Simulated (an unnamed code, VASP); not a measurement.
**Be3CdO4 in VASP and in the unnamed code**

```
Be Cd O
1.0
     4.57675    0.00000    0.00000
    -2.28837    3.96358    0.00000
     0.00000    0.00000    8.78255
Be Cd O
6 2 8
Direct
  0.00000 0.00000 0.00000
  0.66667 0.33333 0.93108
  0.33333 0.66667 0.06892
  0.00000 0.00000 0.50000
  0.33333 0.66667 0.43108
  0.66667 0.33333 0.56892
  0.33333 0.66667 0.75000
  0.66667 0.33333 0.25000
  0.66530 0.66530 0.00000
  0.00000 0.33470 0.00000
  0.33470 0.00000 0.00000
  0.66530 0.66530 0.50000
  0.00000 0.33470 0.50000
  0.33470 0.00000 0.50000
  0.66667 0.33333 0.75000
  0.33333 0.66667 0.25000
```

Alike in both runs: functional PBE; k mesh 12 × 12 × 4; occupations gaussian, width 0.02 eV; no spin polarisation.

The unnamed code relaxed the structure, and its values are those at the end. VASP's run is a single point on that final structure, the one shown.

|  | VASP | unnamed code |
| --- | --- | --- |
| version | VASP 6.6.1 | unnamed code |
| potentials or method | VASP PAW PBE potentials, release 64 (Be, Cd, O) | scalar-relativistic, plane waves, PAW |
| plane-wave cutoff (eV) | 520 | 420 |
| valence electrons in the cell | 84 | 100 |

The unnamed code gave:

- gap on the k mesh at the Fermi level (eV): 0.56
- least direct gap on the mesh (eV): 0.56
- pressure (GPa): 0.0
- rms of the force components (eV/Å): 0.001

Which values does VASP return?

gap on the k mesh at the Fermi level (eV): 0.54; least direct gap on the mesh (eV): 0.54; pressure (GPa): 0.3; rms of the force components (eV/Å): 0.006.

The functional is the same, so the differences come from potentials, cutoffs and numerics. VASP's potentials hold 84 valence electrons a cell and the unnamed code's 100, so a difference there can come from the potentials and not from the codes.

How long it took:

|  | VASP | unnamed code |
| --- | --- | --- |
| wall time | not given | 143 s |
| run on | 1 core | 1 thread |
| processor | AMD EPYC 7571 | Intel Xeon 6975P-C (Granite Rapids) |
| launch command | `mpirun -np 1 vasp_std > vasp.out` | `dft run input.yaml --threads 1 --pin off --max-ram 2560MiB --backend cpu --events-out ev --progress --plain --runs-dir out` |

Each run was timed once on a shared host, so it is rough. The unnamed code's time covers its whole relaxation, of 5 steps. The unnamed code was a development build. These times show the scale of the cost.
